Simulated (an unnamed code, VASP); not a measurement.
LiH in VASP and in the unnamed code

File POSCAR:

```
LiH
1.0
    0.0000000000      2.0048678053      2.0048678053
    2.0048678053      0.0000000000      2.0048678053
    2.0048678053      2.0048678053      0.0000000000
Li H
1 1
Direct
    0.0000000000      0.0000000000      0.0000000000
    0.5000000000      0.5000000000      0.5000000000
```

Contents of INCAR.step1:

```
PREC     = Accurate       # precision mode
ENCUT    = 520            # plane-wave cutoff, eV
EDIFF    = 1E-5           # SCF threshold, eV
ISMEAR   = 0              # smearing method
SIGMA    = 0.01           # smearing width, eV
LREAL    = F              # projectors in reciprocal space
LASPH    = T              # aspherical terms in the spheres
NELM     = 80             # most SCF steps
ALGO     = Normal         # electronic algorithm
ISIF     = 2              # what is computed and relaxed
LWAVE    = T              # write WAVECAR
LCHARG   = F              # write CHGCAR
NBANDS   = 9              # bands
GGA      = PE             # functional
```

File INCAR.step2:

```
PREC     = Accurate       # precision mode
ENCUT    = 520            # plane-wave cutoff, eV
EDIFF    = 1E-6           # SCF threshold, eV
ISMEAR   = 0              # smearing method
SIGMA    = 0.01           # smearing width, eV
LREAL    = F              # projectors in reciprocal space
LASPH    = T              # aspherical terms in the spheres
NELM     = 80             # most SCF steps
ALGO     = Normal         # electronic algorithm
ISIF     = 2              # what is computed and relaxed
LWAVE    = F              # write WAVECAR
LCHARG   = F              # write CHGCAR
GGA      = PE             # functional
LHFCALC  = T              # exact exchange
HFSCREEN = 0.2079         # screening, 1/A
PRECFOCK = Normal       
NBANDS   = 9              # bands
ISTART   = 1
```

The input KPOINTS:

```
regular mesh
0
Gamma
  8 8 8
```

Input for the unnamed code:

```yaml
crystal:
  lattice:
    - [0.0, 2.0048678053, 2.0048678053]
    - [2.0048678053, 0.0, 2.0048678053]
    - [2.0048678053, 2.0048678053, 0.0]
  atoms:
    - { symbol: Li, position: [0.0, 0.0, 0.0] }
    - { symbol: H, position: [0.5, 0.5, 0.5] }
kpoints:
  mp_grid: { grid: [8, 8, 8] }
  band_path:
    path:
      - [0.0, 0.0, 0.0]
      - [0.5, 0.0, 0.5]
      - [0.625, 0.25, 0.625]
      - [0.375, 0.375, 0.75]
      - [0.5, 0.5, 0.5]
      - [0.5, 0.25, 0.75]
      - [0.0, 0.5, 0.5]
    npoints: 1
hamiltonian:
  xc: hse06
scf:
  occupations: { method: fixed }
  n_extra_bands: 4
output:
  forces: true
  stress: true
  eigenvalues: true
```

Change from the starting cell: hydrostatic strain +0.3%.

Alike in both runs: task single point; functional HSE06; k mesh 8 × 8 × 8; no spin polarisation.

|  | VASP | unnamed code |
| --- | --- | --- |
| version | VASP 6.6.1 | unnamed code |
| potentials or method | VASP PAW PBE potentials, release 64 (Li_sv, H) | plane waves, PAW |
| plane-wave cutoff (eV) | 520 | 420 |
| occupations | gaussian, width 0.01 eV | fixed |
| valence electrons in the cell | 4 | 4 |

|  | VASP | unnamed code | unnamed code less VASP |
| --- | --- | --- | --- |
| gap on the k mesh at the Fermi level (eV) | 3.97 | 3.97 | +0.002 |

The unnamed code's warnings: stress exchange threshold loose, stress scf threshold loose.

Noted on VASP's run: the cutoff is under 1.25 times that of the potentials, so the pressure is a little rough.

Cost of the runs:

|  | VASP | unnamed code |
| --- | --- | --- |
| wall time | not given | 9.6 s |
| run on | 1 core | 4 threads |
| processor | Intel Xeon Platinum 8259CL (Skylake/Cascade Lake) | Intel Xeon Platinum 8375C (Ice Lake) |
| launch command | `mpirun -np 1 vasp_std > vasp.out` | `dft run input.yaml --threads 4 --pin off --max-ram 5529MiB --backend cpu --events-out ev --progress --plain --runs-dir out` |

Each time is that of a single run on a shared host, so it is rough. A time includes anything else that the run computed. The unnamed code was a development build.
